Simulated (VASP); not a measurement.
# BC (R-3m) in VASP: single point with PBE

Aim: the single point of BC with PBE.

Everything below comes from runs of VASP 6.6.1. Logs are shortened: lines on timing, memory, paths and dates and some standing lists are left out, and cuts for length are marked.

### 1 The cell of the first run

Symmetry: R-3m, No. 166, trigonal system. The conventional cell has a = 2.732 Å, b = 2.732 Å, c = 13.376 Å, α = 90.00°, β = 90.00°, γ = 120.00°. Within 2.1 Å of B (site symmetry 3m) lie 3 C at 1.59 Å. Within 2.1 Å of C (site symmetry 3m) lie 3 B at 1.59 Å and 1 C at 1.82 Å.

### 2 Single point, PBE

Input file INCAR:

```
SYSTEM = BC
  PREC = Accurate
  ENCUT = 520
  EDIFF = 1E-6
  ISMEAR = 0
  SIGMA = 0.1
  LREAL = .FALSE.
  LASPH = .TRUE.
  NELM = 60
  ALGO = Normal
  ISIF = 2
  LWAVE = .FALSE.
  LCHARG = .TRUE.
  GGA = PE
  LELF = .TRUE.
  LVHAR = .TRUE.
  NBANDS = 15
```

Input file KPOINTS:

```
regular mesh
0
G
  9 9 9
  0 0 0
```

Input file POSCAR:

```
BC
1.0
    1.3657655857      0.7885251286      4.4588153410
   -1.3657655857      0.7885251286      4.4588153410
    0.0000000000     -1.5770502571      4.4588153410
B C
2 2
Direct
    0.2483773799      0.2483773799      0.2483773799
    0.7516226201      0.7516226201      0.7516226201
    0.4320768106      0.4320768106      0.4320768106
    0.5679231894      0.5679231894      0.5679231894
```

Potentials or basis: VASP PAW PBE potentials, release 64 (B, C).

Command:

```sh
cat potpaw_PBE.64/B/POTCAR potpaw_PBE.64/C/POTCAR > POTCAR
mpirun -np 1 vasp_std > vasp.out
```

OUTCAR:

```text
SYSTEM = BC
   PREC = Accurate
   ENCUT = 520
   EDIFF = 1E-6
   ISMEAR = 0
   LREAL = .FALSE.
   LASPH = .TRUE.
   NELM = 60
   ISIF = 2
   GGA = PE

 ion  position               nearest neighbor table
   1  0.248  0.248  0.248-   4 1.59   4 1.59   4 1.59
   2  0.752  0.752  0.752-   3 1.59   3 1.59   3 1.59
   3  0.432  0.432  0.432-   2 1.59   2 1.59   2 1.59   4 1.82
   4  0.568  0.568  0.568-   1 1.59   1 1.59   1 1.59   3 1.82

  LATTYP: Found a trigonal (rhomboedric) cell.
 ALAT       =     4.7294948735
 COS(alpha) =     0.8332166057

  Lattice vectors:

 A1 = (   1.3657655857,   0.7885251286,   4.4588153410)
 A2 = (  -1.3657655857,   0.7885251286,   4.4588153410)
 A3 = (   0.0000000000,  -1.5770502571,   4.4588153410)

Analysis of symmetry for initial positions (statically):
=====================================================================
 Subroutine PRICEL returns:
 Original cell was already a primitive cell.

 Routine SETGRP: Setting up the symmetry group for a
 trigonal (rhombohedral) supercell.

 Subroutine GETGRP returns: Found 12 space group operations
 (whereof 12 operations were pure point group operations)
 out of a pool of 12 trial point group operations.

The static configuration has the point symmetry D_3d.

Analysis of symmetry for dynamics (positions and initial velocities):
=====================================================================
 Subroutine PRICEL returns:
 Original cell was already a primitive cell.

 Routine SETGRP: Setting up the symmetry group for a
 trigonal (rhombohedral) supercell.

 Subroutine GETGRP returns: Found 12 space group operations
 (whereof 12 operations were pure point group operations)
 out of a pool of 12 trial point group operations.

The dynamic configuration has the point symmetry D_3d.

 Subroutine INISYM returns: Found 12 space group operations
 (whereof 12 operations are pure point group operations),
 and found     1 'primitive' translations

----------------------------------------------------------------------------------------

                                     Primitive cell

  volume of cell :      28.8113

  direct lattice vectors                    reciprocal lattice vectors
     1.365765586  0.788525129  4.458815341     0.366095035  0.211365067  0.074758273
    -1.365765586  0.788525129  4.458815341    -0.366095035  0.211365067  0.074758273
     0.000000000 -1.577050257  4.458815341     0.000000000 -0.422730134  0.074758273

  length of vectors
     4.729494874  4.729494874  4.729494874     0.429289606  0.429289606  0.429289606

  position of ions in fractional coordinates (direct lattice)
     0.248377380  0.248377380  0.248377380
     0.751622620  0.751622620  0.751622620
     0.432076811  0.432076811  0.432076811
     0.567923189  0.567923189  0.567923189

  ion indices of the primitive-cell ions
   primitive index   ion index
                 1           1
                 2           2
                 3           3
                 4           4

----------------------------------------------------------------------------------------

 KPOINTS: regular mesh

Automatic generation of k-mesh.
 Grid dimensions read from file:
 generate k-points for:    9    9    9

 Generating k-lattice:

  Cartesian coordinates                     Fractional coordinates (reciprocal lattice)
     0.040677226  0.023485007  0.008306475     0.111111111  0.000000000  0.000000000
    -0.040677226  0.023485007  0.008306475     0.000000000  0.111111111  0.000000000
     0.000000000 -0.046970015  0.008306475     0.000000000  0.000000000  0.111111111

  Length of vectors
     0.047698845  0.047698845  0.047698845

  Shift w.r.t. Gamma in fractional coordinates (k-lattice)
     0.000000000  0.000000000  0.000000000

 Subroutine IBZKPT returns following result:
 ===========================================

 Found     85 irreducible k-points:

 Following reciprocal coordinates:
            Coordinates               Weight
  0.000000  0.000000  0.000000      1.000000
  0.111111  0.000000  0.000000      6.000000
  0.222222  0.000000  0.000000      6.000000
  0.333333  0.000000  0.000000      6.000000
  0.444444  0.000000  0.000000      6.000000
  0.111111  0.111111  0.000000      6.000000
[... 16 lines left out ...]
 -0.333333  0.333333  0.000000      6.000000
  0.444444  0.444444  0.000000      6.000000
 [... further k-points ...]
   k-points           NKPTS =     85   k-points in BZ     NKDIM =     85   number of bands    NBANDS=     15
   number of dos      NEDOS =    301   number of ions     NIONS =      4
   total plane-waves  NPLWV =  46656
   dimension x,y,z NGX =    36 NGY =   36 NGZ =   36
   dimension x,y,z NGXF=    72 NGYF=   72 NGZF=   72
   ions per type =               2   2
   NGX,Y,Z   is equivalent  to a cutoff of  12.65, 12.65, 12.65 a.u.
   NGXF,Y,Z  is equivalent  to a cutoff of  25.31, 25.31, 25.31 a.u.
 SYSTEM =  BC
   PREC   = accura    normal or accurate (medium, high low for compatibility)
   ISTART =      0    job   : 0-new  1-cont  2-samecut
   ICHARG =      2    charge: 1-file 2-atom 10-const
   ISPIN  =      1    spin polarized calculation?
   LNONCOLLINEAR =      F non collinear calculations
   LSORBIT =      F    spin-orbit coupling
   LASPH  =      T    aspherical Exc in radial PAW
   ENCUT  =  520.0 eV  38.22 Ry    6.18 a.u.   8.79  8.79  8.79*2*pi/ulx,y,z
   NELM   =     60;   NELMIN=  2; NELMDL= -5     # of ELM steps
   EDIFF  = 0.1E-05   stopping-criterion for ELM
   LREAL  =      F    real-space projection
   EDIFFG = 0.1E-04   stopping-criterion for IOM
   NSW    =      0    number of steps for IOM
   IBRION =     -1    ionic relax: 0-MD 1-quasi-New 2-CG
   NFREE  =      0    steps in history (QN), initial steepest desc. (CG)
   ISIF   =      2    stress and relaxation
   ISYM   =      2    0-nonsym 1-usesym 2-fastsym
   POTIM  = 0.5000    time-step for ionic-motion
   TEBEG  =    0.0;   TEEND  =   0.0 temperature during run
   PSTRESS=    0.0 pullay stress
   NELECT =      14.0000    total number of electrons
   NUPDOWN=      -1.0000    fix difference up-down
   EMIN   =  10.00;   EMAX   =-10.00  energy-range for DOS
   EFERMI =   0.00;   METHOD = LEGACY
   ISMEAR =     0;   SIGMA  =   0.10  broadening in eV -4-tet -1-fermi 0-gaus
   EFERMI_NEDOS =   21; number of points for ismear=-14 and -15
   IALGO  =     38    algorithm
   IMIX   =      4    mixing-type and parameters
     AMIX     =   0.40;   BMIX     =  1.00
     AMIX_MAG =   1.60;   BMIX_MAG =  1.00
  volume/ion in A,a.u.               =       7.20        48.61
  Fermi-wavevector in a.u.,A,eV,Ry     =   1.287054  2.432179 22.538152  1.656507
  Thomas-Fermi vector in A             =   2.419091
   LORBIT       =      0    0 simple, 1 ext, 2 COOP (PROOUT), +10 PAW based schemes
   GGA     = PE    functional components
   LHFCALC =     F    Hartree Fock is set to
   AEXX    =    0.0000 exact exchange contribution
   IVDW    =     0    specifies the selected vdW correction
   LEPSILON=     F    determine dielectric tensor
   LRPA    =     F    only Hartree local field effects (RPA)
 non-spin polarized calculation
 Gauss-broadening in eV      SIGMA  =   0.10
  energy-cutoff  :      520.00
  volume of cell :       28.81
 maximum number of plane-waves:       784
   NGX = 17   NGY = 17   NGZ = 17

 number of electron      14.0000000 magnetization

 Free energy of the ion-electron system (eV)
  ---------------------------------------------------
  ext. energy  EPLUGINS =         0.00000000
  ---------------------------------------------------
  free energy    TOTEN  =       -30.31849909 eV

  energy without entropy =      -30.31629275  energy(sigma->0) =      -30.31739592

 E-fermi :   6.1800     XC(G=0): -11.8015

 val. band max:        6.1744197335   @ k =   0.4444   0.3333   0.3333
 cond. band min:       6.2287436635   @ k =   0.1111   0.1111   0.1111
 fundamental gap:      0.0543239300
 Fermi energy:         6.1800455752

 k-point     1 :       0.0000    0.0000    0.0000
  band No.  band energies     occupation
      1     -10.8693      2.00000
      2      -5.6504      2.00000
      3      -2.5215      2.00000
      4       5.1598      2.00000
      5       5.1598      2.00000
      6       6.1484      1.34544
      7       6.1484      1.34544
      8      10.3769      0.00000
      9      13.1874      0.00000
     10      15.0174      0.00000
     11      15.0174      0.00000
     12      15.2929      0.00000
     13      15.2929      0.00000
     14      15.9087      0.00000
     15      16.6057      0.00000

 k-point     2 :       0.1111    0.0000    0.0000
  band No.  band energies     occupation
      1     -10.6177      2.00000
      2      -5.4950      2.00000
      3      -2.1850      2.00000
      4       3.9439      2.00000
      5       4.6397      2.00000
      6       5.3864      2.00000
      7       5.7875      2.00000
      8      10.4909      0.00000
      9      12.8967      0.00000
     10      14.7771      0.00000
     11      15.4079      0.00000
     12      15.6905      0.00000
     13      16.0981      0.00000
     14      16.4879      0.00000
     15      17.0974      0.00000
[... 365 lines left out ...]
      3      -2.2496      2.00000
      4      -1.7889      2.00000
      5       0.1830      2.00000
      6       1.0306      2.00000
      7       3.4077      2.00000
      8       8.4762      0.00000
      9       9.6518      0.00000
     10      13.8753      0.00000
     11      15.9280      0.00000
     12      18.6852      0.00000
     13      19.2070      0.00000
     14      20.5698      0.00000
     15      22.1286      0.00000

 k-point    24 :       0.4444    0.4444    0.0000
  band No.  band energies     occupation
      1      -7.1145      2.00000
      2      -4.2535      2.00000
      3      -2.9722      2.00000
      4      -0.8315      2.00000
      5       1.9073      2.00000
      6       3.5956      2.00000
      7       4.3796      2.00000
      8       7.2477      0.00000
      9      10.7498      0.00000
     10      12.0774      0.00000
     11      14.1737      0.00000
     12      16.8318      0.00000
     13      19.0718      0.00000
     14      20.2313      0.00000
     15      22.8375      0.00000

 [... further k-points ...]

------------------------ aborting loop because EDIFF is reached ----------------------------------------

  FORCE on cell =-STRESS in cart. coord.  units (eV):
  Direction    XX          YY          ZZ          XY          YZ          ZX
  --------------------------------------------------------------------------------------
  -------------------------------------------------------------------------------------
  Total        0.0903867      0.0903867      0.0591611      0.0000000      0.0000000      0.0000000
  in kB        5.0263508      5.0263508      3.2899145      0.0000000      0.0000000      0.0000000
  external PRESSURE =       4.4475387 kB  Pullay stress =       0.0000000 kB

 VOLUME and BASIS-vectors are now :
 -----------------------------------------------------------------------------
  energy-cutoff  :      520.00
  volume of cell :       28.81
      direct lattice vectors                 reciprocal lattice vectors
     1.365765586  0.788525129  4.458815341     0.366095035  0.211365067  0.074758273
    -1.365765586  0.788525129  4.458815341    -0.366095035  0.211365067  0.074758273
     0.000000000 -1.577050257  4.458815341     0.000000000 -0.422730134  0.074758273

 POSITION                                       TOTAL-FORCE (eV/Angst)
 -----------------------------------------------------------------------------------
      0.00000      0.00000      3.32241         0.000000      0.000000      0.035277
      0.00000      0.00000     10.05404         0.000000     -0.000000     -0.035277
      0.00000      0.00000      5.77965         0.000000      0.000000      0.018996
      0.00000      0.00000      7.59679         0.000000     -0.000000     -0.018996
 -----------------------------------------------------------------------------------
    total drift:                               -0.000000      0.000000     -0.000000

  FREE ENERGIE OF THE ION-ELECTRON SYSTEM (eV)
  ---------------------------------------------------
  free  energy   TOTEN  =       -30.3184990866 eV

  energy  without entropy=      -30.3162927500  energy(sigma->0) =      -30.31739592
```

Wall time 55 s (1 thread of Intel Xeon 8481C, shared host); peak memory 0.21 GiB.

Results:

- Free energy: -30.3185 eV
- Pressure: 0.4 GPa
- Largest force: 0.035 eV/Å
- Band gap on the k mesh: zero (bands 7 and 8 overlap by 1.03 eV)

Forces in eV/Å, atoms in the order of the input:
```
B    0.000  0.000  0.035
B    0.000  0.000 -0.035
C    0.000  0.000  0.019
C    0.000  0.000 -0.019
```

Stress tensor (GPa, compression positive):
```
0.50 0.00 0.00
0.00 0.50 0.00
0.00 0.00 0.33
```

The gap in the log of VASP goes by the Fermi energy; the results here count the filled bands.